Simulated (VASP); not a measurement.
# Ag (I4/mmm) in VASP: a series of runs

Ag is run at these levels: PBEsol; tasks: single point.

Everything below comes from runs of VASP 6.6.1. Logs are shortened: lines on timing, memory, paths and dates and some standing lists are left out, and cuts for length are marked.

### 1 The cell of the first run

The structure is tetragonal, space group I4/mmm (No. 139). The conventional cell has a = 3.306 Å, b = 3.306 Å, c = 3.225 Å, α = 90.00°, β = 90.00°, γ = 90.00°. Ag (site symmetry 4/mmm) has 14 Ag at 2.84 to 3.31 Å within 3.7 Å.

### 2 Single point, PBEsol (strain +0.025 along x and y, +0.000 along z)

INCAR

```
SYSTEM = Ag
PREC = Accurate
ENCUT = 520
EDIFF = 1E-6
ISMEAR = 0
SIGMA = 0.15
LREAL = .False.
LASPH = .True.
NELM = 60
ALGO = Fast
ISIF = 2
LWAVE = .False.
LCHARG = .True.
GGA = PS
LELF = .True.
LVHAR = .True.
NBANDS = 12
```

KPOINTS

```
Automatic mesh
0
Gamma
  26 26 26
  0 0 0
```

POSCAR

```
Ag
1.0
   -1.6528712605      1.6528712605      1.6125573273
    1.6528712605     -1.6528712605      1.6125573273
    1.6528712605      1.6528712605     -1.6125573273
Ag
1
Direct
    0.0000000000      0.0000000000      0.0000000000
```

Potentials or basis: VASP PAW PBE potentials, release 64 (Ag).

The run is started by

```
cat potpaw_PBE.64/Ag/POTCAR > POTCAR
mpirun -np 1 vasp_std > vasp.out
```

OUTCAR:

```text
SYSTEM = Ag
   PREC = Accurate
   ENCUT = 520
   EDIFF = 1E-6
   ISMEAR = 0
   LREAL = .False.
   LASPH = .True.
   NELM = 60
   ISIF = 2
   GGA = PS

 ion  position               nearest neighbor table
   1  0.000  0.000  0.000-

  LATTYP: Found a body centered tetragonal cell.
 ALAT       =     3.3057425210
 C/A-ratio  =     0.9756097561

  Lattice vectors:

 A1 = (  -1.6528712605,   1.6528712605,   1.6125573273)
 A2 = (   1.6528712605,  -1.6528712605,   1.6125573273)
 A3 = (   1.6528712605,   1.6528712605,  -1.6125573273)

Analysis of symmetry for initial positions (statically):
=====================================================================
 Subroutine PRICEL returns:
 Original cell was already a primitive cell.

 Routine SETGRP: Setting up the symmetry group for a
 body centered tetragonal supercell.

 Subroutine GETGRP returns: Found 16 space group operations
 (whereof 16 operations were pure point group operations)
 out of a pool of 16 trial point group operations.

The static configuration has the point symmetry D_4h.

Analysis of symmetry for dynamics (positions and initial velocities):
=====================================================================
 Subroutine PRICEL returns:
 Original cell was already a primitive cell.

 Routine SETGRP: Setting up the symmetry group for a
 body centered tetragonal supercell.

 Subroutine GETGRP returns: Found 16 space group operations
 (whereof 16 operations were pure point group operations)
 out of a pool of 16 trial point group operations.

The dynamic configuration has the point symmetry D_4h.

 Subroutine INISYM returns: Found 16 space group operations
 (whereof 16 operations are pure point group operations),
 and found     1 'primitive' translations

----------------------------------------------------------------------------------------

                                     Primitive cell

  volume of cell :      17.6219

  direct lattice vectors                    reciprocal lattice vectors
    -1.652871260  1.652871260  1.612557327     0.000000000  0.302503898  0.310066496
     1.652871260 -1.652871260  1.612557327     0.302503898  0.000000000  0.310066496
     1.652871260  1.652871260 -1.612557327     0.302503898  0.302503898  0.000000000

  length of vectors
     2.839772516  2.839772516  2.839772516     0.433185688  0.433185688  0.427805116

  position of ions in fractional coordinates (direct lattice)
     0.000000000  0.000000000  0.000000000

  ion indices of the primitive-cell ions
   primitive index   ion index
                 1           1

----------------------------------------------------------------------------------------

 KPOINTS: Automatic mesh

Automatic generation of k-mesh.
 Grid dimensions read from file:
 generate k-points for:   26   26   26

 Generating k-lattice:

  Cartesian coordinates                     Fractional coordinates (reciprocal lattice)
     0.000000000  0.011634765  0.011925634     0.038461538 -0.000000000  0.000000000
     0.011634765  0.000000000  0.011925634    -0.000000000  0.038461538  0.000000000
     0.011634765  0.011634765  0.000000000     0.000000000  0.000000000  0.038461538

  Length of vectors
     0.016660988  0.016660988  0.016454043

  Shift w.r.t. Gamma in fractional coordinates (k-lattice)
     0.000000000  0.000000000  0.000000000

 Subroutine IBZKPT returns following result:
 ===========================================

 Found   1330 irreducible k-points:

 Following reciprocal coordinates:
            Coordinates               Weight
  0.000000  0.000000  0.000000      1.000000
  0.038462  0.000000 -0.000000      8.000000
  0.076923  0.000000 -0.000000      8.000000
  0.115385  0.000000 -0.000000      8.000000
  0.153846  0.000000 -0.000000      8.000000
  0.192308  0.000000 -0.000000      8.000000
[... 16 lines left out ...]
  0.346154  0.038462  0.000000     16.000000
  0.384615  0.038462 -0.000000     16.000000
 [... further k-points ...]
   k-points           NKPTS =   1330   k-points in BZ     NKDIM =   1330   number of bands    NBANDS=     12
   number of dos      NEDOS =    301   number of ions     NIONS =      1
   total plane-waves  NPLWV =  13824
   dimension x,y,z NGX =    24 NGY =   24 NGZ =   24
   dimension x,y,z NGXF=    48 NGYF=   48 NGZF=   48
   ions per type =               1
   NGX,Y,Z   is equivalent  to a cutoff of  14.05, 14.05, 14.05 a.u.
   NGXF,Y,Z  is equivalent  to a cutoff of  28.10, 28.10, 28.10 a.u.
 SYSTEM =  Ag
   PREC   = accura    normal or accurate (medium, high low for compatibility)
   ISTART =      0    job   : 0-new  1-cont  2-samecut
   ICHARG =      2    charge: 1-file 2-atom 10-const
   ISPIN  =      1    spin polarized calculation?
   LNONCOLLINEAR =      F non collinear calculations
   LSORBIT =      F    spin-orbit coupling
   LASPH  =      T    aspherical Exc in radial PAW
   ENCUT  =  520.0 eV  38.22 Ry    6.18 a.u.   5.28  5.28  5.28*2*pi/ulx,y,z
   NELM   =     60;   NELMIN=  2; NELMDL= -5     # of ELM steps
   EDIFF  = 0.1E-05   stopping-criterion for ELM
   LREAL  =      F    real-space projection
   EDIFFG = 0.1E-04   stopping-criterion for IOM
   NSW    =      0    number of steps for IOM
   IBRION =     -1    ionic relax: 0-MD 1-quasi-New 2-CG
   NFREE  =      0    steps in history (QN), initial steepest desc. (CG)
   ISIF   =      2    stress and relaxation
   ISYM   =      2    0-nonsym 1-usesym 2-fastsym
   POTIM  = 0.5000    time-step for ionic-motion
   TEBEG  =    0.0;   TEEND  =   0.0 temperature during run
   PSTRESS=    0.0 pullay stress
   NELECT =      11.0000    total number of electrons
   NUPDOWN=      -1.0000    fix difference up-down
   EMIN   =  10.00;   EMAX   =-10.00  energy-range for DOS
   EFERMI =   0.00;   METHOD = LEGACY
   ISMEAR =     0;   SIGMA  =   0.15  broadening in eV -4-tet -1-fermi 0-gaus
   EFERMI_NEDOS =   21; number of points for ismear=-14 and -15
   IALGO  =     68    algorithm
   IMIX   =      4    mixing-type and parameters
     AMIX     =   0.40;   BMIX     =  1.00
     AMIX_MAG =   1.60;   BMIX_MAG =  1.00
  volume/ion in A,a.u.               =      17.62       118.92
  Fermi-wavevector in a.u.,A,eV,Ry     =   1.399119  2.643952 26.633867  1.957534
  Thomas-Fermi vector in A             =   2.522210
   LORBIT       =      0    0 simple, 1 ext, 2 COOP (PROOUT), +10 PAW based schemes
   GGA     = PS    functional components
   LHFCALC =     F    Hartree Fock is set to
   AEXX    =    0.0000 exact exchange contribution
   IVDW    =     0    specifies the selected vdW correction
   LEPSILON=     F    determine dielectric tensor
   LRPA    =     F    only Hartree local field effects (RPA)
 non-spin polarized calculation
 RMM-DIIS sequential band-by-band and
 Gauss-broadening in eV      SIGMA  =   0.15
  energy-cutoff  :      520.00
  volume of cell :       17.62
 maximum number of plane-waves:       488
 NGX is ok and might be reduce to    24

 number of electron      11.0000002 magnetization

 Free energy of the ion-electron system (eV)
  ---------------------------------------------------
  ext. energy  EPLUGINS =         0.00000000
  ---------------------------------------------------
  free energy    TOTEN  =        -3.25902859 eV

  energy without entropy =       -3.25486354  energy(sigma->0) =       -3.25694607

 E-fermi :   7.7835     XC(G=0): -12.2159

 val. band max:        7.7824646179   @ k =  -0.1923   0.4231   0.1538
 cond. band min:       7.7867379603   @ k =   0.5000   0.2692   0.0385
 fundamental gap:      0.0042733424
 Fermi energy:         7.7835447806

 k-point     1 :       0.0000    0.0000    0.0000
  band No.  band energies     occupation
      1       0.2004      2.00000
      2       2.9467      2.00000
      3       3.0573      2.00000
      4       3.0573      2.00000
      5       4.2301      2.00000
      6       4.3555      2.00000
      7      25.4617      0.00000
      8      25.4617      0.00000
      9      25.9019      0.00000
     10      31.2009      0.00000
     11      31.2018      0.00000
     12      31.6793      0.00000

 k-point     2 :       0.0385    0.0000   -0.0000
  band No.  band energies     occupation
      1       0.2488      2.00000
      2       2.9517      2.00000
      3       3.0586      2.00000
      4       3.0673      2.00000
      5       4.2286      2.00000
      6       4.3454      2.00000
      7      25.4011      0.00000
      8      25.4929      0.00000
      9      25.8250      0.00000
     10      30.4209      0.00000
     11      30.8558      0.00000
     12      30.8673      0.00000

 k-point     3 :       0.0769    0.0000   -0.0000
  band No.  band energies     occupation
      1       0.3920      2.00000
      2       2.9389      2.00000
      3       3.0624      2.00000
      4       3.1252      2.00000
      5       4.2215      2.00000
      6       4.3215      2.00000
      7      25.1173      0.00000
      8      25.5839      0.00000
      9      25.6251      0.00000
     10      29.5498      0.00000
     11      29.8908      0.00000
     12      30.0747      0.00000
[... 286 lines left out ...]
 k-point    23 :       0.3462    0.0385    0.0000
  band No.  band energies     occupation
      1       1.7475      2.00000
      2       2.3603      2.00000
      3       4.1696      2.00000
      4       4.3924      2.00000
      5       4.6933      2.00000
      6       5.6044      2.00000
      7      15.1738      0.00000
      8      21.4675      0.00000
      9      22.6833      0.00000
     10      27.1012      0.00000
     11      28.3215      0.00000
     12      32.0135      0.00000

 k-point    24 :       0.3846    0.0385   -0.0000
  band No.  band energies     occupation
      1       1.6884      2.00000
      2       2.3028      2.00000
      3       4.2015      2.00000
      4       4.4218      2.00000
      5       4.9341      2.00000
      6       6.4193      2.00000
      7      13.8329      0.00000
      8      21.1143      0.00000
      9      22.1496      0.00000
     10      27.2154      0.00000
     11      28.4110      0.00000
     12      32.1714      0.00000

 [... further k-points ...]

------------------------ aborting loop because EDIFF is reached ----------------------------------------

  FORCE on cell =-STRESS in cart. coord.  units (eV):
  Direction    XX          YY          ZZ          XY          YZ          ZX
  --------------------------------------------------------------------------------------
  -------------------------------------------------------------------------------------
  Total       -0.5350064     -0.5350064     -0.5835296      0.0000000      0.0000000      0.0000000
  in kB      -48.6425489    -48.6425489    -53.0542595      0.0000000      0.0000000      0.0000000
  external PRESSURE =     -50.1131191 kB  Pullay stress =       0.0000000 kB

 VOLUME and BASIS-vectors are now :
 -----------------------------------------------------------------------------
  energy-cutoff  :      520.00
  volume of cell :       17.62
      direct lattice vectors                 reciprocal lattice vectors
    -1.652871260  1.652871260  1.612557327     0.000000000  0.302503898  0.310066496
     1.652871260 -1.652871260  1.612557327     0.302503898  0.000000000  0.310066496
     1.652871260  1.652871260 -1.612557327     0.302503898  0.302503898  0.000000000

 POSITION                                       TOTAL-FORCE (eV/Angst)
 -----------------------------------------------------------------------------------
      0.00000      0.00000      0.00000        -0.000000      0.000000      0.000000
 -----------------------------------------------------------------------------------
    total drift:                               -0.000000      0.000000      0.000000

  FREE ENERGIE OF THE ION-ELECTRON SYSTEM (eV)
  ---------------------------------------------------
  free  energy   TOTEN  =        -3.2590285910 eV

  energy  without entropy=       -3.2548635405  energy(sigma->0) =       -3.25694607
```

It took 71 s on 1 thread of Intel Xeon 6975P-C (Granite Rapids), shared host; peak memory 0.37 GiB.

Results:

```yaml
Free_energy: -3.2590 eV
Pressure: -5.0 GPa
Band_gap_on_the_k_mesh: zero (an odd number of electrons rules out a gap without spin polarisation)
```

Levels at points of the mesh, in eV from the Fermi level:
```
           k point  band 4  band 5  band 6  band 7  band 8  band 9
(0.00, 0.00, 0.00)   -4.73   -3.55   -3.43   17.68   17.68   18.12
(0.50, 0.00, 0.00)   -3.33   -2.52    0.00    4.04   13.06   13.96
(0.50, 0.50, 0.00)   -3.41   -2.54   -0.14    3.79   13.46   14.53
(0.50, 0.50, 0.50)   -2.77   -2.74    6.52    6.52    7.24   12.22
```

Caveat: the cell differs from its parent crystal (strain +0.025 along x and y, +0.000 along z); the cell stands under tension; the PAW data sets were made with another functional, which shifts forces and pressure a little.

### 3 Single point, PBEsol (strain +0.050 along x and y, +0.000 along z)

INCAR

```
SYSTEM = Ag
PREC = Accurate
ENCUT = 520
EDIFF = 1E-6
ISMEAR = 0
SIGMA = 0.15
LREAL = .FALSE.
LASPH = .TRUE.
NELM = 60
ALGO = Fast
ISIF = 2
LWAVE = .FALSE.
LCHARG = .FALSE.
GGA = PS
NBANDS = 12
```

KPOINTS

```
Automatic mesh
0
G
  26 26 26
  0 0 0
```

POSCAR

```
Ag
1.0
   -1.6931851937      1.6931851937      1.6125573273
    1.6931851937     -1.6931851937      1.6125573273
    1.6931851937      1.6931851937     -1.6125573273
Ag
1
Direct
    0.0000000000      0.0000000000      0.0000000000
```

Potentials or basis: VASP PAW PBE potentials, release 64 (Ag).

The run is started by

```
cat potpaw_PBE.64/Ag/POTCAR > POTCAR
mpirun -np 1 vasp_std > vasp.out
```

Run time: 72 s. Hardware: 1 thread of Intel Xeon 6975P-C (Granite Rapids), shared host; peak memory 0.38 GiB.

It converged, with:

| Property | Result |
| --- | --- |
| Free energy | -3.2226 eV |
| Pressure | -8.6 GPa |
| Band gap on the k mesh | zero (an odd number of electrons rules out a gap without spin polarisation) |

Stress tensor (GPa, compression positive):
```
-8.40  0.00  0.00
 0.00 -8.40  0.00
 0.00  0.00 -8.86
```

Levels at points of the mesh, in eV from the Fermi level:
```
           k point  band 4  band 5  band 6  band 7  band 8  band 9
(0.00, 0.00, 0.00)   -4.52   -3.55   -3.32   17.34   17.34   18.22
(0.50, 0.00, 0.00)   -3.22   -2.54    0.17    3.85   12.75   13.37
(0.50, 0.50, 0.00)   -3.38   -2.57   -0.11    3.38   13.55   14.46
(0.50, 0.50, 0.50)   -2.77   -2.71    6.17    6.17    7.55   11.38
```

Caveat: the cell differs from its parent crystal (strain +0.050 along x and y, +0.000 along z); the cell stands under tension; the PAW data sets were made with another functional, which shifts forces and pressure a little.

[end of part 1 of 2]
